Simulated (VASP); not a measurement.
# Cr (Pm-3m) in VASP: notebook

Runs on Cr. Level: revPBE. Tasks: single point.

Program: VASP 6.6.1. These are calculated values, not measurements. Logs are shortened: lines on timing, memory, paths and dates and some standing lists are left out, and cuts for length are marked.

## (1) The cell of the first run

Symmetry: Pm-3m, No. 221, cubic system. The conventional cell has a = 2.352 Å, b = 2.352 Å, c = 2.352 Å, α = 90.00°, β = 90.00°, γ = 90.00°. Cr (site symmetry m-3m) has 6 Cr at 2.35 Å within 3.1 Å.

## (2) Single point, revPBE

INCAR

```
  PREC = Accurate
  ENCUT = 520
  EDIFF = 1E-6
  ISMEAR = -1
  SIGMA = 0.1
  LREAL = False
  LASPH = True
  NELM = 100
  ALGO = Normal
  ISIF = 2
  LWAVE = False
  LCHARG = True
  GGA = RE
  LELF = True
  LVHAR = True
  NBANDS = 12
```

KPOINTS

```
regular mesh
0
Gamma
  15 15 15
```

POSCAR

```
Cr
1.0
    2.3522879563      0.0000000000      0.0000000000
    0.0000000000      2.3522879563      0.0000000000
    0.0000000000      0.0000000000      2.3522879563
Cr
1
Direct
    0.0000000000      0.0000000000      0.0000000000
```

Potentials or basis: VASP PAW PBE potentials, release 64 (Cr_pv).

The run is started by

```sh
> cat potpaw_PBE.64/Cr_pv/POTCAR > POTCAR
> mpirun -np 1 vasp_std > vasp.out
```

OUTCAR:

```text
PREC = Accurate
   ENCUT = 520
   EDIFF = 1E-6
   ISMEAR = -1
   LREAL = False
   LASPH = True
   NELM = 100
   ISIF = 2
   GGA = RE

 ion  position               nearest neighbor table
   1  0.000  0.000  0.000-

  LATTYP: Found a simple cubic cell.
 ALAT       =     2.3522879563

  Lattice vectors:

 A1 = (   2.3522879563,   0.0000000000,   0.0000000000)
 A2 = (   0.0000000000,   2.3522879563,   0.0000000000)
 A3 = (   0.0000000000,   0.0000000000,   2.3522879563)

Analysis of symmetry for initial positions (statically):
=====================================================================
 Subroutine PRICEL returns:
 Original cell was already a primitive cell.

 Routine SETGRP: Setting up the symmetry group for a
 simple cubic supercell.

 Subroutine GETGRP returns: Found 48 space group operations
 (whereof 48 operations were pure point group operations)
 out of a pool of 48 trial point group operations.

The static configuration has the point symmetry O_h .

Analysis of symmetry for dynamics (positions and initial velocities):
=====================================================================
 Subroutine PRICEL returns:
 Original cell was already a primitive cell.

 Routine SETGRP: Setting up the symmetry group for a
 simple cubic supercell.

 Subroutine GETGRP returns: Found 48 space group operations
 (whereof 48 operations were pure point group operations)
 out of a pool of 48 trial point group operations.

The dynamic configuration has the point symmetry O_h .

 Subroutine INISYM returns: Found 48 space group operations
 (whereof 48 operations are pure point group operations),
 and found     1 'primitive' translations

----------------------------------------------------------------------------------------

                                     Primitive cell

  volume of cell :      13.0158

  direct lattice vectors                    reciprocal lattice vectors
     2.352287956  0.000000000  0.000000000     0.425118021  0.000000000  0.000000000
     0.000000000  2.352287956  0.000000000     0.000000000  0.425118021  0.000000000
     0.000000000  0.000000000  2.352287956     0.000000000  0.000000000  0.425118021

  length of vectors
     2.352287956  2.352287956  2.352287956     0.425118021  0.425118021  0.425118021

  position of ions in fractional coordinates (direct lattice)
     0.000000000  0.000000000  0.000000000

  ion indices of the primitive-cell ions
   primitive index   ion index
                 1           1

----------------------------------------------------------------------------------------

 KPOINTS: regular mesh

Automatic generation of k-mesh.
 Grid dimensions read from file:
 generate k-points for:   15   15   15

 Generating k-lattice:

  Cartesian coordinates                     Fractional coordinates (reciprocal lattice)
     0.028341201  0.000000000  0.000000000     0.066666667  0.000000000  0.000000000
     0.000000000  0.028341201  0.000000000     0.000000000  0.066666667  0.000000000
     0.000000000  0.000000000  0.028341201     0.000000000  0.000000000  0.066666667

  Length of vectors
     0.028341201  0.028341201  0.028341201

  Shift w.r.t. Gamma in fractional coordinates (k-lattice)
     0.000000000  0.000000000  0.000000000

 Subroutine IBZKPT returns following result:
 ===========================================

 Found    120 irreducible k-points:

 Following reciprocal coordinates:
            Coordinates               Weight
  0.000000  0.000000  0.000000      1.000000
  0.066667  0.000000  0.000000      6.000000
  0.133333  0.000000  0.000000      6.000000
  0.200000  0.000000  0.000000      6.000000
  0.266667  0.000000  0.000000      6.000000
  0.333333  0.000000  0.000000      6.000000
[... 16 lines left out ...]
  0.266667  0.200000  0.000000     24.000000
  0.333333  0.200000  0.000000     24.000000
 [... further k-points ...]
   k-points           NKPTS =    120   k-points in BZ     NKDIM =    120   number of bands    NBANDS=     12
   number of dos      NEDOS =    301   number of ions     NIONS =      1
   total plane-waves  NPLWV =   5832
   dimension x,y,z NGX =    18 NGY =   18 NGZ =   18
   dimension x,y,z NGXF=    36 NGYF=   36 NGZF=   36
   ions per type =               1
   NGX,Y,Z   is equivalent  to a cutoff of  12.72, 12.72, 12.72 a.u.
   NGXF,Y,Z  is equivalent  to a cutoff of  25.44, 25.44, 25.44 a.u.
 SYSTEM =  unknown system
   PREC   = accura    normal or accurate (medium, high low for compatibility)
   ISTART =      0    job   : 0-new  1-cont  2-samecut
   ICHARG =      2    charge: 1-file 2-atom 10-const
   ISPIN  =      1    spin polarized calculation?
   LNONCOLLINEAR =      F non collinear calculations
   LSORBIT =      F    spin-orbit coupling
   LASPH  =      T    aspherical Exc in radial PAW
   ENCUT  =  520.0 eV  38.22 Ry    6.18 a.u.   4.37  4.37  4.37*2*pi/ulx,y,z
   NELM   =    100;   NELMIN=  2; NELMDL= -5     # of ELM steps
   EDIFF  = 0.1E-05   stopping-criterion for ELM
   LREAL  =      F    real-space projection
   EDIFFG = 0.1E-04   stopping-criterion for IOM
   NSW    =      0    number of steps for IOM
   IBRION =     -1    ionic relax: 0-MD 1-quasi-New 2-CG
   NFREE  =      0    steps in history (QN), initial steepest desc. (CG)
   ISIF   =      2    stress and relaxation
   ISYM   =      2    0-nonsym 1-usesym 2-fastsym
   POTIM  = 0.5000    time-step for ionic-motion
   TEBEG  =    0.0;   TEEND  =   0.0 temperature during run
   PSTRESS=    0.0 pullay stress
   NELECT =      12.0000    total number of electrons
   NUPDOWN=      -1.0000    fix difference up-down
   EMIN   =  10.00;   EMAX   =-10.00  energy-range for DOS
   EFERMI =   0.00;   METHOD = LEGACY
   ISMEAR =    -1;   SIGMA  =   0.10  broadening in eV -4-tet -1-fermi 0-gaus
   EFERMI_NEDOS =   21; number of points for ismear=-14 and -15
   IALGO  =     38    algorithm
   IMIX   =      4    mixing-type and parameters
     AMIX     =   0.40;   BMIX     =  1.00
     AMIX_MAG =   1.60;   BMIX_MAG =  1.00
  volume/ion in A,a.u.               =      13.02        87.84
  Fermi-wavevector in a.u.,A,eV,Ry     =   1.593351  3.010997 34.542023  2.538767
  Thomas-Fermi vector in A             =   2.691594
   LORBIT       =      0    0 simple, 1 ext, 2 COOP (PROOUT), +10 PAW based schemes
   GGA     = RE    functional components
   LHFCALC =     F    Hartree Fock is set to
   AEXX    =    0.0000 exact exchange contribution
   IVDW    =     0    specifies the selected vdW correction
   LEPSILON=     F    determine dielectric tensor
   LRPA    =     F    only Hartree local field effects (RPA)
 non-spin polarized calculation
  energy-cutoff  :      520.00
  volume of cell :       13.02
 maximum number of plane-waves:       365
 NGX is ok and might be reduce to    18
   NGX =  9   NGY =  9   NGZ =  9

 number of electron      12.0000013 magnetization

 Free energy of the ion-electron system (eV)
  ---------------------------------------------------
  ext. energy  EPLUGINS =         0.00000000
  ---------------------------------------------------
  free energy    TOTEN  =        -8.10876767 eV

  energy without entropy =       -8.05764600  energy(sigma->0) =       -8.08320683

 E-fermi :   9.5158     XC(G=0): -12.7805

 val. band max:        9.5156939409   @ k =   0.3333   0.2667   0.2000
 cond. band min:       9.5189953767   @ k =   0.4667   0.2667   0.0667
 fundamental gap:      0.0033014359
 Fermi energy:         9.5157877552

 k-point     1 :       0.0000    0.0000    0.0000
  band No.  band energies     occupation
      1     -33.0662      2.00000
      2     -33.0662      2.00000
      3     -33.0662      2.00000
      4       2.2337      2.00000
      5       6.4219      2.00000
      6       6.4219      2.00000
      7      11.9465      0.00000
      8      11.9465      0.00000
      9      11.9465      0.00000
     10      17.0859      0.00000
     11      28.9338      0.00000
     12      28.9338      0.00000

 k-point     2 :       0.0667    0.0000    0.0000
  band No.  band energies     occupation
      1     -33.1101      2.00000
      2     -33.0625      2.00000
      3     -33.0625      2.00000
      4       2.3739      2.00000
      5       6.4520      2.00000
      6       6.5216      2.00000
      7      11.8512      0.00000
      8      11.8512      0.00000
      9      11.9538      0.00000
     10      17.0858      0.00000
     11      27.6339      0.00000
     12      29.1462      0.00000

 k-point     3 :       0.1333    0.0000    0.0000
  band No.  band energies     occupation
      1     -33.2334      2.00000
      2     -33.0519      2.00000
      3     -33.0519      2.00000
      4       2.7795      2.00000
      5       6.5379      2.00000
      6       6.8100      2.00000
      7      11.5897      0.00000
      8      11.5897      0.00000
      9      11.9745      0.00000
     10      17.0855      0.00000
     11      25.2846      0.00000
     12      29.7597      0.00000
[... 286 lines left out ...]
 k-point    23 :       0.2667    0.2000    0.0000
  band No.  band energies     occupation
      1     -33.5751      2.00000
      2     -33.3524      2.00000
      3     -32.9895      2.00000
      4       5.0816      2.00000
      5       7.2856      2.00000
      6       8.3311      1.99999
      7      10.3849      0.00034
      8      10.9220      0.00000
      9      11.3946      0.00000
     10      17.0845      0.00000
     11      21.5315      0.00000
     12      25.1835      0.00000

 k-point    24 :       0.3333    0.2000    0.0000
  band No.  band energies     occupation
      1     -33.7612      2.00000
      2     -33.3318      2.00000
      3     -32.9727      2.00000
      4       5.7345      2.00000
      5       7.3680      2.00000
      6       8.5648      1.99985
      7      10.5891      0.00004
      8      10.6956      0.00002
      9      11.4380      0.00000
     10      17.0828      0.00000
     11      19.5592      0.00000
     12      26.0191      0.00000

 [... further k-points ...]
[... 5 lines left out ...]
  --------------------------------------------------------------------------------------
  -------------------------------------------------------------------------------------
  Total        0.0426389      0.0426389      0.0426389      0.0000000     -0.0000000      0.0000000
  in kB        5.2486147      5.2486147      5.2486147      0.0000000     -0.0000000      0.0000000
  external PRESSURE =       5.2486147 kB  Pullay stress =       0.0000000 kB

 VOLUME and BASIS-vectors are now :
 -----------------------------------------------------------------------------
  energy-cutoff  :      520.00
  volume of cell :       13.02
      direct lattice vectors                 reciprocal lattice vectors
     2.352287956  0.000000000  0.000000000     0.425118021  0.000000000  0.000000000
     0.000000000  2.352287956  0.000000000     0.000000000  0.425118021  0.000000000
     0.000000000  0.000000000  2.352287956     0.000000000  0.000000000  0.425118021

 POSITION                                       TOTAL-FORCE (eV/Angst)
 -----------------------------------------------------------------------------------
      0.00000      0.00000      0.00000         0.000000      0.000000      0.000000
 -----------------------------------------------------------------------------------
    total drift:                               -0.000000      0.000000      0.000000

  FREE ENERGIE OF THE ION-ELECTRON SYSTEM (eV)
  ---------------------------------------------------
  free  energy   TOTEN  =        -8.1087676700 eV

  energy  without entropy=       -8.0576459965  energy(sigma->0) =       -8.08320683
```

Run time: 11 s. Hardware: 1 thread of Intel Xeon Platinum 8259CL at 2.50GHz (Skylake/Cascade Lake), shared host; peak memory 0.13 GiB.

What came out:

| Property | Result |
| --- | --- |
| Free energy | -8.1088 eV |
| Pressure | 0.5 GPa |
| Band gap on the k mesh | zero (band 6 reaches 10.53 eV, above the bottom of band 7 at 8.85 eV) |

Caveat: the PAW data sets were made with another functional, which shifts forces and pressure a little; the run has no spin polarisation.

## (3) Single point, revPBE (volume scaled by 1.04)

INCAR

```
ALGO     = Normal         # electronic algorithm
EDIFF    = 1E-6           # SCF threshold, eV
ENCUT    = 520            # plane-wave cutoff, eV
GGA      = RE             # functional
ISIF     = 2              # what is computed and relaxed
ISMEAR   = -1             # smearing method
LASPH    = T              # aspherical terms in the spheres
LCHARG   = F              # write CHGCAR
LREAL    = F              # projectors in reciprocal space
LWAVE    = F              # write WAVECAR
NBANDS   = 12             # bands
NELM     = 100            # most SCF steps
PREC     = Accurate       # precision mode
SIGMA    = 0.1            # smearing width, eV
```

KPOINTS

```
k-points
0
Gamma
  15 15 15
```

POSCAR

```
Cr
1.0
    2.3832426634      0.0000000000      0.0000000000
    0.0000000000      2.3832426634      0.0000000000
    0.0000000000      0.0000000000      2.3832426634
Cr
1
Direct
    0.0000000000      0.0000000000      0.0000000000
```

Potentials or basis: VASP PAW PBE potentials, release 64 (Cr_pv).

The run is started by

```sh
> cat potpaw_PBE.64/Cr_pv/POTCAR > POTCAR
> mpirun -np 1 vasp_std > vasp.out
```

OUTCAR:

```text
EDIFF = 1E-6
   ENCUT = 520
   GGA = RE
   ISIF = 2
   ISMEAR = -1
   LASPH = T
   LREAL = F
   NELM = 100
   PREC = Accurate

 ion  position               nearest neighbor table
   1  0.000  0.000  0.000-

  LATTYP: Found a simple cubic cell.
 ALAT       =     2.3832426634

  Lattice vectors:

 A1 = (   2.3832426634,   0.0000000000,   0.0000000000)
 A2 = (   0.0000000000,   2.3832426634,   0.0000000000)
 A3 = (   0.0000000000,   0.0000000000,   2.3832426634)

Analysis of symmetry for initial positions (statically):
=====================================================================
 Subroutine PRICEL returns:
 Original cell was already a primitive cell.

 Routine SETGRP: Setting up the symmetry group for a
 simple cubic supercell.

 Subroutine GETGRP returns: Found 48 space group operations
 (whereof 48 operations were pure point group operations)
 out of a pool of 48 trial point group operations.

The static configuration has the point symmetry O_h .

Analysis of symmetry for dynamics (positions and initial velocities):
=====================================================================
 Subroutine PRICEL returns:
 Original cell was already a primitive cell.

[... 157 lines left out ...]
 fundamental gap:      0.0093090965
 Fermi energy:         9.0169648453

 k-point     1 :       0.0000    0.0000    0.0000
  band No.  band energies     occupation
      1     -33.6125      2.00000
      2     -33.6125      2.00000
      3     -33.6125      2.00000
      4       1.8846      2.00000
      5       6.0781      2.00000
      6       6.0781      2.00000
      7      11.3234      0.00000
      8      11.3234      0.00000
      9      11.3234      0.00000
     10      16.5589      0.00000
     11      27.9536      0.00000
     12      27.9536      0.00000
[... 331 lines left out ...]
 k-point    24 :       0.3333    0.2000    0.0000
  band No.  band energies     occupation
      1     -34.2305      2.00000
      2     -33.8489      2.00000
      3     -33.5298      2.00000
      4       5.3284      2.00000
      5       6.9720      2.00000
      6       8.0971      1.99980
      7      10.0444      0.00007
      8      10.1256      0.00003
      9      10.8445      0.00000
     10      16.5554      0.00000
     11      18.7037      0.00000
     12      25.0682      0.00000

 [... further k-points ...]
[... 5 lines left out ...]
  --------------------------------------------------------------------------------------
  -------------------------------------------------------------------------------------
  Total       -0.5136471     -0.5136471     -0.5136471     -0.0000000      0.0000000      0.0000000
  in kB      -60.7953857    -60.7953857    -60.7953857     -0.0000000      0.0000000      0.0000000
  external PRESSURE =     -60.7953857 kB  Pullay stress =       0.0000000 kB

 VOLUME and BASIS-vectors are now :
 -----------------------------------------------------------------------------
  energy-cutoff  :      520.00
  volume of cell :       13.54
      direct lattice vectors                 reciprocal lattice vectors
     2.383242663  0.000000000  0.000000000     0.419596382  0.000000000  0.000000000
     0.000000000  2.383242663  0.000000000     0.000000000  0.419596382  0.000000000
     0.000000000  0.000000000  2.383242663     0.000000000  0.000000000  0.419596382

 POSITION                                       TOTAL-FORCE (eV/Angst)
 -----------------------------------------------------------------------------------
      0.00000      0.00000      0.00000         0.000000      0.000000      0.000000
 -----------------------------------------------------------------------------------
    total drift:                                0.000000      0.000000      0.000000

  FREE ENERGIE OF THE ION-ELECTRON SYSTEM (eV)
  ---------------------------------------------------
  free  energy   TOTEN  =        -8.0996352952 eV

  energy  without entropy=       -8.0475854799  energy(sigma->0) =       -8.07361039
```

OSZICAR:

```text
N       E                     dE             d eps       ncg     rms          rms(c)
DAV:   1     0.852252600481E+02    0.85225E+02   -0.71667E+03  2888   0.116E+03
DAV:   2    -0.778861351169E+01   -0.93014E+02   -0.89319E+02  2936   0.296E+02
DAV:   3    -0.918913076574E+01   -0.14005E+01   -0.13894E+01  3160   0.442E+01
DAV:   4    -0.919750072126E+01   -0.83700E-02   -0.83696E-02  3148   0.344E+00
DAV:   5    -0.919761886707E+01   -0.11815E-03   -0.11814E-03  3172   0.376E-01    0.976E+00
DAV:   6    -0.811414038406E+01    0.10835E+01   -0.39860E+00  3024   0.295E+01    0.182E+00
DAV:   7    -0.810166986880E+01    0.12471E-01   -0.76627E-02  3008   0.411E+00    0.103E+00
DAV:   8    -0.809978088802E+01    0.18890E-02   -0.51999E-03  3104   0.816E-01    0.125E-01
DAV:   9    -0.809965694776E+01    0.12394E-03   -0.59084E-04  3028   0.340E-01    0.396E-02
DAV:  10    -0.809963620183E+01    0.20746E-04   -0.19206E-05  3160   0.609E-02    0.309E-03
DAV:  11    -0.809963529520E+01    0.90662E-06   -0.22143E-07  1848   0.643E-03
   1 F= -.80996353E+01 E0= -.80736104E+01  d E =-.520498E-01
```

It took 10 s on 1 thread of Intel Xeon Platinum 8259CL at 2.50GHz (Skylake/Cascade Lake), shared host; peak memory 0.13 GiB.

Results:

```yaml
Free_energy: -8.0996 eV
Pressure: -6.1 GPa
Band_gap_on_the_k_mesh: zero (band 6 reaches 9.99 eV, above the bottom of band 7 at 8.40 eV)
```

Levels at points of the mesh, in eV from the Fermi level:
```csv
k point,band 3,band 4,band 5,band 6,band 7,band 8,band 9,band 10
"(0.00, 0.00, 0.00)",-42.63,-7.13,-2.94,-2.94,2.31,2.31,2.31,7.54
```

Caveat: the PAW data sets were made with another functional, which shifts forces and pressure a little; the run has no spin polarisation.

[end of part 1 of 2]
